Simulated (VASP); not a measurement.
Set up this calculation in VASP 6.6.1, as the native input.

| Quantity | Value |
| --- | --- |
| Task | single point |
| Functional | PBE |
| Potentials or basis | VASP PAW PBE potentials, release 64 (Sc_sv, H) |
| Cutoff | 520 eV |
| k mesh | 4 × 3 × 4 |
| Occupations | gaussian, width 0.15 eV |
| Spin | no spin polarisation |
| Dipole correction | no |
| Further INCAR settings | ALGO = Normal; EDIFF = 1e-07; NBANDS = 78 |

The structure of Sc12H (a cell with a defect) lies in POSCAR:

```
Sc12H
1.0
    6.6200000000      0.0000000000      0.0000000000
   -4.9650000000      8.5996320000      0.0000000000
    0.0000000000      0.0000000000      5.2761400000
Sc H
12 1
Direct
   -0.0003277064      0.0001797751      0.0035264417
    0.1678706001      0.2229448888      0.5036043395
   -0.0000355038      0.3340984824      0.0043245630
    0.1639352031      0.5548382768      0.5019353163
   -0.0004746764      0.6660144295      0.0034542298
    0.1671196447      0.8899418022      0.5032391104
    0.5001691684     -0.0004368792      0.0035256835
    0.6650401398      0.2215856446      0.5036721922
    0.5012810492      0.3344240777      0.0036776886
    0.6679636818      0.5549300249      0.5015477224
    0.5003144436      0.6671276166     -0.0139757474
    0.6692169094      0.8922680645      0.5023744631
    0.5006124166      0.6677674114      0.5978211344
```

These files were run (other wordings do the same):

INCAR

```
SYSTEM = Sc12H
ALGO     = Normal         ! electronic algorithm
EDIFF    = 1E-7           ! SCF threshold, eV
ENCUT    = 520            ! plane-wave cutoff, eV
GGA      = PE             ! functional
ISIF     = 2              ! what is computed and relaxed
ISMEAR   = 0              ! smearing method
LASPH    = .True.         ! aspherical terms in the spheres
LCHARG   = .True.         ! write CHGCAR
LELF     = .True.         ! ELF
LREAL    = .False.        ! projectors in reciprocal space
LVHAR    = .True.       
LWAVE    = .False.        ! write WAVECAR
NBANDS   = 78             ! bands
NELM     = 100            ! most SCF steps
PREC     = Accurate       ! precision mode
SIGMA    = 0.15           ! smearing width, eV
```

KPOINTS

```
k-points
0
Gamma
  4 3 4
  0 0 0
```

Potentials or basis: VASP PAW PBE potentials, release 64 (Sc_sv, H).

Launch:

```bash
$ cat potpaw_PBE.64/Sc_sv/POTCAR potpaw_PBE.64/H/POTCAR > POTCAR
$ mpirun -np 1 vasp_std > vasp.out
```

Results of the run:

| Item | Value |
| --- | --- |
| Pressure | -0.3 GPa |
| Largest force | 0.026 eV/Å |

It took 23 min on 1 thread of Intel(R) Xeon(R) Platinum 8259CL CPU @ 2.50GHz (Skylake/Cascade Lake) (shared host), peak memory 0.64 GiB.
